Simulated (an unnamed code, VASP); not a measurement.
One calculation of MgO, two programs

```
Mg O
1.0
     4.16071    0.00000    0.00000
     0.00000   -4.16071    0.00000
     0.00000    0.00000   -4.16071
Mg O
4 4
Direct
  0.00000 0.00000 0.02500
  0.50000 0.50000 0.00000
  0.50000 0.00000 0.50000
  0.00000 0.50000 0.50000
  0.50000 0.00000 0.00000
  0.00000 0.50000 0.00000
  0.00000 0.00000 0.50000
  0.50000 0.50000 0.50000
```

Alike in both runs: task single point; functional LDA; k mesh 6 × 6 × 6; occupations gaussian, width 0.05 eV; no spin polarisation.

|  | VASP | unnamed code |
| --- | --- | --- |
| version | VASP 6.6.1 | unnamed code |
| potentials or method | VASP PAW LDA potentials, release 64 (Mg, O), cutoff 520 eV | scalar-relativistic, plane waves, PAW |
| valence electrons in the cell | 32 | 64 |

VASP gave:

```
gap on the k mesh at the Fermi level (eV)                     : 5.02
least direct gap on the mesh (eV)                             : 5.02
pressure (GPa)                                                : -1.5
traceless stress, the component that is largest in VASP (GPa) : 0.69
rms of the force components (eV/Å)                            : 0.268
```

Question: Estimate the unnamed code's values.

Answer: gap on the k mesh at the Fermi level (eV): 5.03; least direct gap on the mesh (eV): 5.03; pressure (GPa): 0.3; traceless stress, the component that is largest in VASP (GPa): 0.67; rms of the force components (eV/Å): 0.261.

LDA's correlation is that of Perdew and Zunger in VASP and of Perdew and Wang (1992) in the unnamed code. Atom by atom the forces differ by 0.007 eV/Å (rms over components). VASP's potentials hold 32 valence electrons a cell and the unnamed code's 64, so a difference there can come from the potentials and not from the codes.

How long it took:

|  | VASP | unnamed code |
| --- | --- | --- |
| wall time | not given | 9 s |
| run on | 1 core | 2 threads |
| processor | Intel Xeon Platinum 8488C (Sapphire Rapids) | Arm Neoverse N1 |
| launch command | `mpirun -np 1 vasp_std > vasp.out` | `dft run input.yaml --threads 2 --pin off --max-ram 4096MiB --backend cpu --events-out ev --progress --plain --runs-dir out` |

Each run was timed once on a host shared with other jobs, which can slow it. A time includes anything else that the run computed. The unnamed code was a development build. These times show the scale of the cost.
